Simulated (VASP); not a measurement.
# Si16C16N (a cell with a defect) in VASP: notebook

The runs below take Si16C16N (a cell with a defect) through single point, with PBE.

Program: VASP 6.6.1. These are calculated values, not measurements. Logs are shortened: lines on timing, memory, paths and dates and some standing lists are left out, and cuts for length are marked.

### 1 The cell of the first run

The cell holds a defect, 33 atoms: a = 6.188 Å, b = 6.188 Å, c = 10.129 Å, α = 90.00°, β = 90.00°, γ = 120.00°.

### 2 Single point, PBE, collinear spin

Contents of INCAR:

```
SYSTEM = Si16C16N
PREC = Accurate
ENCUT = 520
EDIFF = 1E-6
ISMEAR = -1
SIGMA = 0.01
LREAL = Auto
LASPH = .True.
NELM = 200
ALGO = Normal
ISIF = 2
LWAVE = .False.
LCHARG = .False.
ISPIN = 2
MAGMOM = 0 0 0.01 0 0 0 0 0 0 0 0 0 0 0 0.01 0 0.1 0.01 0 0.02 0.02 0 0 0 0.03 0 0 0 0.32 0 0.01 0.02 0.01
LORBIT = 11
NUPDOWN = 1.0
GGA = PE
NBANDS = 92
GGA_COMPAT = .False.
```

Contents of KPOINTS:

```
Automatic mesh
0
Gamma
  1 1 1
  0 0 0
```

Contents of POSCAR:

```
Si16C16N
1.0
    6.1879230300      0.0000000600      0.0000000000
   -3.0939615600      5.3588985100      0.0000000000
    0.0000000000      0.0000000000     10.1287833600
Si C N
16 16 1
Direct
    0.3393739502      0.1712154052      0.9402472796
    0.1824127038      0.3387300554      0.4402582069
    0.0165738823     -0.0288859736      0.6848984477
    0.0121618155      0.0044326272      0.1929702641
    0.3469498567      0.6725904535      0.9394379030
    0.1826659705      0.8386396907      0.4382566832
    0.0222838696      0.5216922831      0.6847362367
    0.0139546694      0.5032840227      0.1918518672
    0.8350915064      0.1621700706      0.9478361476
    0.6808669955      0.3417041684      0.4407636970
    0.4945495550      0.0138526546      0.6924723089
    0.5104166251      0.0051573974      0.1910757621
    0.8455448976      0.6690218041      0.9376032306
    0.6772263562      0.8380694187      0.4420416392
    0.5104704174      0.5077440754      0.6912885537
    0.5130355880      0.5062159629      0.1890105585
    0.3208022660      0.1718543426      0.7516374602
    0.1812505016      0.3379227999      0.2515530157
    0.0124307821      0.0018279875      0.4996738325
    0.0111767432      0.0026460660      0.0067862050
    0.3472059731      0.6800083958      0.7484342127
    0.1787135402      0.8364773061      0.2507174761
    0.0161783903      0.5059647974      0.4966908484
    0.0137932685      0.5020048419      0.0011370566
    0.8041607361      0.2338079270      0.7593708668
    0.6801964420      0.3403656471      0.2500229208
    0.5153538845      0.0107335433      0.5026649124
    0.5051024135      0.0026835682      0.0027549212
    0.8387541135      0.6521360580      0.7500078469
    0.6763579992      0.8389684841      0.2516792895
    0.5127804251      0.5057095155      0.5028469678
    0.5135259044      0.5058976139     -0.0020109029
   -0.1863668107      0.0162854383      0.7742061135
```

Potentials or basis: VASP PAW PBE potentials, release 64 (Si, C, N).

Started as:

```sh
> cat potpaw_PBE.64/Si/POTCAR potpaw_PBE.64/C/POTCAR potpaw_PBE.64/N/POTCAR > POTCAR
> mpirun -np 1 vasp_gam > vasp.out
```

OUTCAR:

```text
SYSTEM = Si16C16N
   PREC = Accurate
   ENCUT = 520
   EDIFF = 1E-6
   ISMEAR = -1
   LREAL = Auto
   LASPH = .True.
   NELM = 200
   ISIF = 2
   ISPIN = 2
   LORBIT = 11
   NUPDOWN = 1.0
   GGA = PE

 ion  position               nearest neighbor table
   1  0.339  0.171  0.940-  20 1.88  32 1.89  28 1.90  17 1.91  11 3.02   5 3.08  13 3.08   9 3.09
                            16 3.09   9 3.10  15 3.10   4 3.10  13 3.11   5 3.11  12 3.12   3 3.12
   2  0.182  0.339  0.440-  23 1.88  31 1.88  19 1.90  18 1.91  10 3.08  14 3.08   4 3.08   8 3.08
                             7 3.09  15 3.09   6 3.09   6 3.10  16 3.10  14 3.11  10 3.11
   3  0.017  0.971  0.685-  33 1.68  17 1.79  29 1.84  19 1.89   7 2.80  11 2.84   6 2.97  15 3.01
                            13 3.03  14 3.07   1 3.12
   4  0.012  0.004  0.193-  18 1.88  22 1.89  20 1.89  30 1.90   9 3.06   6 3.07   2 3.08  12 3.08
                             8 3.08  16 3.09  14 3.10  16 3.10   1 3.10   8 3.11  12 3.11
   5  0.347  0.673  0.939-  32 1.88  28 1.88  24 1.89  21 1.94   9 3.03  15 3.07   1 3.08  13 3.09
                            16 3.09  13 3.10  11 3.10   1 3.11  12 3.11   7 3.11   8 3.12
   6  0.183  0.839  0.438-  23 1.88  19 1.89  27 1.90  22 1.90   3 2.97   7 3.02  12 3.06  14 3.06
                             4 3.07  11 3.07   8 3.08  10 3.09   2 3.09   2 3.10  10 3.10  14 3.13
   7  0.022  0.522  0.685-  25 1.78  29 1.82  21 1.86  23 1.91   3 2.80  11 2.99   6 3.02  15 3.07
                            10 3.08   2 3.09  13 3.10   5 3.11  15 3.13
   8  0.014  0.503  0.192-  18 1.88  22 1.88  26 1.88  24 1.93   9 3.07   6 3.08  16 3.08   4 3.08
                             2 3.08  12 3.09  10 3.09  12 3.10   4 3.11  16 3.11   5 3.12  13 3.14
   9  0.835  0.162  0.948-  28 1.85  20 1.90  24 1.90  33 1.95  25 1.99  12 3.02   5 3.03   4 3.06
                             8 3.07  13 3.09   1 3.09   1 3.10  13 3.11
  10  0.681  0.342  0.441-  27 1.88  23 1.88  31 1.89  26 1.93   2 3.08   7 3.08  14 3.08   8 3.09
                             6 3.09   6 3.10  11 3.10  14 3.11  12 3.11  16 3.11   2 3.11  15 3.11
  11  0.495  0.014  0.692-  25 1.84  17 1.88  21 1.88  27 1.93  33 2.13   3 2.84   7 2.99  15 3.01
                             1 3.02   6 3.07  10 3.10   5 3.10
  12  0.510  0.005  0.191-  22 1.88  30 1.88  26 1.89  28 1.91   9 3.02   6 3.06   4 3.08   8 3.09
                            16 3.09  16 3.10   8 3.10  10 3.11   4 3.11  14 3.11   5 3.11   1 3.12
  13  0.846  0.669  0.938-  32 1.88  29 1.90  24 1.91  20 1.92   3 3.03  15 3.07   1 3.08   9 3.09
                             5 3.09   7 3.10   5 3.10   9 3.11   1 3.11  16 3.11   8 3.14
  14  0.677  0.838  0.442-  31 1.88  19 1.89  27 1.90  30 1.93   6 3.06   3 3.07   2 3.08  10 3.08
                            15 3.08   4 3.10  10 3.11  12 3.11   2 3.11  16 3.12   6 3.13
  15  0.510  0.508  0.691-  29 1.86  21 1.89  17 1.91  31 1.91  11 3.01   3 3.01   7 3.07   5 3.07
                            13 3.07  14 3.08   2 3.09   1 3.10  10 3.11   7 3.13
  16  0.513  0.506  0.189-  18 1.89  26 1.89  30 1.89  32 1.93   8 3.08   4 3.09  12 3.09   5 3.09
                             1 3.09  12 3.10   2 3.10   4 3.10  13 3.11   8 3.11  10 3.11  14 3.12
  17  0.321  0.172  0.752-   3 1.79  11 1.88  15 1.91   1 1.91
  18  0.181  0.338  0.252-   8 1.88   4 1.88  16 1.89   2 1.91
  19  0.012  0.002  0.500-   3 1.89  14 1.89   6 1.89   2 1.90
  20  0.011  0.003  0.007-   1 1.88   4 1.89   9 1.90  13 1.92
  21  0.347  0.680  0.748-   7 1.86  11 1.88  15 1.89   5 1.94
  22  0.179  0.836  0.251-  12 1.88   8 1.88   4 1.89   6 1.90
[... 9 lines left out ...]
  32  0.514  0.506  0.998-  13 1.88   5 1.88   1 1.89  16 1.93
  33  0.814  0.016  0.774-  25 1.38   3 1.68   9 1.95  11 2.13

  LATTYP: Found a hexagonal cell.
 ALAT       =     6.1879230300
 C/A-ratio  =     1.6368631786

  Lattice vectors:

 A1 = (   6.1879230300,   0.0000000600,   0.0000000000)
 A2 = (  -3.0939615600,   5.3588985100,   0.0000000000)
 A3 = (   0.0000000000,   0.0000000000,  10.1287833600)

Analysis of symmetry for initial positions (statically):
=====================================================================
 Subroutine PRICEL returns:
 Original cell was already a primitive cell.

 Routine SETGRP: Setting up the symmetry group for a
 hexagonal supercell.

 Subroutine GETGRP returns: Found  1 space group operations
 (whereof  1 operations were pure point group operations)
 out of a pool of 24 trial point group operations.

The static configuration has the point symmetry C_1 .

Analysis of symmetry for dynamics (positions and initial velocities):
=====================================================================
 Subroutine PRICEL returns:
 Original cell was already a primitive cell.

 Routine SETGRP: Setting up the symmetry group for a
 hexagonal supercell.

 Subroutine GETGRP returns: Found  1 space group operations
 (whereof  1 operations were pure point group operations)
 out of a pool of 24 trial point group operations.

The dynamic configuration has the point symmetry C_1 .

Analysis of structural, dynamic, and magnetic symmetry:
=====================================================================
 Subroutine PRICEL returns:
[... 149 lines left out ...]
   EDIFFG = 0.1E-04   stopping-criterion for IOM
   NSW    =      0    number of steps for IOM
   IBRION =     -1    ionic relax: 0-MD 1-quasi-New 2-CG
   NFREE  =      0    steps in history (QN), initial steepest desc. (CG)
   ISIF   =      2    stress and relaxation
   ISYM   =      2    0-nonsym 1-usesym 2-fastsym
   POTIM  = 0.5000    time-step for ionic-motion
   TEBEG  =    0.0;   TEEND  =   0.0 temperature during run
   PSTRESS=    0.0 pullay stress
   NELECT =     133.0000    total number of electrons
   NUPDOWN=       1.0000    fix difference up-down
   EMIN   =  10.00;   EMAX   =-10.00  energy-range for DOS
   EFERMI =   0.00;   METHOD = LEGACY
   ISMEAR =    -1;   SIGMA  =   0.01  broadening in eV -4-tet -1-fermi 0-gaus
   EFERMI_NEDOS =   21; number of points for ismear=-14 and -15
   IALGO  =     38    algorithm
   IMIX   =      4    mixing-type and parameters
     AMIX     =   0.40;   BMIX     =  1.00
     AMIX_MAG =   1.60;   BMIX_MAG =  1.00
  volume/ion in A,a.u.               =      10.18        68.68
  Fermi-wavevector in a.u.,A,eV,Ry     =   1.202171  2.271773 19.663335  1.445214
  Thomas-Fermi vector in A             =   2.337959
   LORBIT       =     11    0 simple, 1 ext, 2 COOP (PROOUT), +10 PAW based schemes
   GGA     = PE    functional components
   LHFCALC =     F    Hartree Fock is set to
   AEXX    =    0.0000 exact exchange contribution
   IVDW    =     0    specifies the selected vdW correction
   LEPSILON=     F    determine dielectric tensor
   LRPA    =     F    only Hartree local field effects (RPA)
 spin polarized calculation
  energy-cutoff  :      520.00
  volume of cell :      335.88
 maximum number of plane-waves:      4519
 NGX is ok and might be reduce to    48

 number of electron     132.9999999 magnetization       0.9999901

 Free energy of the ion-electron system (eV)
  ---------------------------------------------------
  ext. energy  EPLUGINS =         0.00000000
  ---------------------------------------------------
  free energy    TOTEN  =      -227.13087624 eV

  energy without entropy =     -227.13087624  energy(sigma->0) =     -227.13087624

 E-fermi :   8.5802     XC(G=0): -11.3353

 val. band max:        8.4323487976   @ k =   0.0000   0.0000   0.0000
 cond. band min:       8.8254564462   @ k =   0.0000   0.0000   0.0000
 fundamental gap:      0.3931076487
 Fermi energy:         8.6737759794

 spin component 1

 k-point     1 :       0.0000    0.0000    0.0000
  band No.  band energies     occupation
      1     -10.1736      1.00000
      2      -6.8962      1.00000
      3      -5.9870      1.00000
      4      -5.5082      1.00000
      5      -4.0332      1.00000
      6      -3.7873      1.00000
[... 70 lines left out ...]
     77      12.8318      0.00000
     78      12.8772      0.00000
 Fermi energy:         8.5802353620

 spin component 2

 k-point     1 :       0.0000    0.0000    0.0000
  band No.  band energies     occupation
      1      -9.9937      1.00000
      2      -6.8708      1.00000
      3      -5.9528      1.00000
      4      -5.4818      1.00000
      5      -3.9673      1.00000
      6      -3.7486      1.00000
[... 70 lines left out ...]
     77      12.8506      0.00000
     78      12.8965      0.00000
 [bands above 78 left out]

------------------------ aborting loop because EDIFF is reached ----------------------------------------

  FORCE on cell =-STRESS in cart. coord.  units (eV):
  Direction    XX          YY          ZZ          XY          YZ          ZX
  --------------------------------------------------------------------------------------
  -------------------------------------------------------------------------------------
  Total       37.8808144     31.9794278    -12.4705895     -3.3950706     -1.6103447     -0.2368317
  in kB      180.6975107    152.5469578    -59.4866958    -16.1950267     -7.6816004     -1.1297248
  external PRESSURE =      91.2525909 kB  Pullay stress =       0.0000000 kB

 VOLUME and BASIS-vectors are now :
 -----------------------------------------------------------------------------
  energy-cutoff  :      520.00
  volume of cell :      335.88
      direct lattice vectors                 reciprocal lattice vectors
     6.187923030  0.000000060  0.000000000     0.161605112  0.093302757  0.000000000
    -3.093961560  5.358898510  0.000000000    -0.000000002  0.186605511  0.000000000
     0.000000000  0.000000000 10.128783360     0.000000000  0.000000000  0.098728541

 POSITION                                       TOTAL-FORCE (eV/Angst)
 -----------------------------------------------------------------------------------
      1.57029      0.91753      9.52356         0.005433     -0.009147      0.006752
      0.08074      1.81522      4.45928         0.000179     -0.011108      0.011270
     -2.90203      5.20410      6.93719         0.003221     -0.063721      0.033554
      0.06154      0.02375      1.95455         0.005348     -0.007453      0.006969
      0.06593      3.60434      9.51536         0.012320     -0.004485     -0.001303
     -1.46440      4.49418      4.43901        -0.000058     -0.006748      0.007783
[... 25 lines left out ...]
      1.61243      2.71105     10.10842         0.010265     -0.009292     -0.010502
      4.98431      0.08727      7.84177         0.033488      0.031191      0.033796
 -----------------------------------------------------------------------------------
    total drift:                               -0.027579     -0.028369     -0.026939

  FREE ENERGIE OF THE ION-ELECTRON SYSTEM (eV)
  ---------------------------------------------------
  free  energy   TOTEN  =      -227.1308762416 eV

  energy  without entropy=     -227.1308762415  energy(sigma->0) =     -227.13087624

 total charge

# of ion       s       p       d       tot
------------------------------------------
    1        0.673   0.972   0.000   1.645
    2        0.666   0.984   0.000   1.650
    3        0.725   1.052   0.000   1.777
    4        0.668   0.990   0.000   1.658
    5        0.670   0.975   0.000   1.645
    6        0.668   0.987   0.000   1.655
[... 25 lines left out ...]
   32        0.778   1.787   0.000   2.565
   33        1.297   2.639   0.000   3.936
--------------------------------------------------
tot         24.829  46.878   0.000  71.707

 magnetization (x)

# of ion       s       p       d       tot
------------------------------------------
    1       -0.000  -0.000   0.000  -0.001
    2       -0.000   0.000   0.000  -0.000
    3        0.002   0.007   0.000   0.009
    4        0.005   0.005   0.000   0.011
    5       -0.001  -0.002   0.000  -0.002
    6       -0.000   0.006   0.000   0.006
[... 25 lines left out ...]
   32       -0.000   0.002   0.000   0.002
   33        0.002   0.101   0.000   0.103
--------------------------------------------------
tot          0.057   0.434   0.000   0.491
```

Wall time 3.7 min (1 thread of Intel Xeon 8481C, shared host); peak memory 0.55 GiB.

Results:

* Free energy: -227.1309 eV
* Pressure: 9.1 GPa
* Largest force: 0.191 eV/Å
* Net moment: 1.00 μB per cell
* Site moments: Si -0.00, +0.01, +0.02, -0.01, +0.00 (each value once); C -0.00, +0.00, +0.01, +0.03, +0.02, +0.06, +0.16 (each value once); N +0.10 μB
* Valence electrons inside the program's atomic spheres: Si 1.65, 1.78, 1.66, 1.64, 1.61, 1.63 (each value once); C 2.60, 2.58, 2.57, 2.56, 2.54, 2.62 (each value once); N 3.94

Forces in eV/Å, atoms in the order of the input:
```
Si   0.005 -0.009  0.007
Si   0.000 -0.011  0.011
Si   0.003 -0.064  0.034
Si   0.005 -0.007  0.007
Si   0.012 -0.004 -0.001
Si   0.000 -0.007  0.008
Si  -0.009  0.035  0.003
Si   0.009 -0.010 -0.003
Si  -0.002 -0.023  0.011
Si   0.004 -0.002  0.003
Si  -0.006  0.016  0.006
Si   0.002 -0.008  0.001
Si   0.005 -0.001 -0.006
Si  -0.001 -0.015  0.009
Si   0.009 -0.031  0.000
Si   0.005 -0.010 -0.001
C   -0.028 -0.006 -0.011
C    0.008 -0.019 -0.005
C   -0.002 -0.013  0.027
C    0.006 -0.004 -0.001
C    0.018  0.016 -0.013
C    0.003 -0.013 -0.007
C    0.007 -0.003  0.009
C    0.012 -0.012 -0.024
C   -0.105  0.159 -0.023
C    0.008 -0.008 -0.009
C    0.005  0.004 -0.003
C   -0.008 -0.017 -0.007
C   -0.009  0.072 -0.041
C   -0.001 -0.008 -0.002
C    0.000 -0.017 -0.002
C    0.010 -0.009 -0.011
N    0.033  0.031  0.034
```

Stress tensor (GPa, compression positive):
```
18.07 -1.62 -0.11
-1.62 15.25 -0.77
-0.11 -0.77 -5.95
```

Caveat: the k points lie up to 1.17 Å⁻¹ apart, too coarse for converged energies, forces and pressures; the total moment is fixed, so each spin has its own Fermi level and the state may be an excited one.

[end of part 1 of 2]
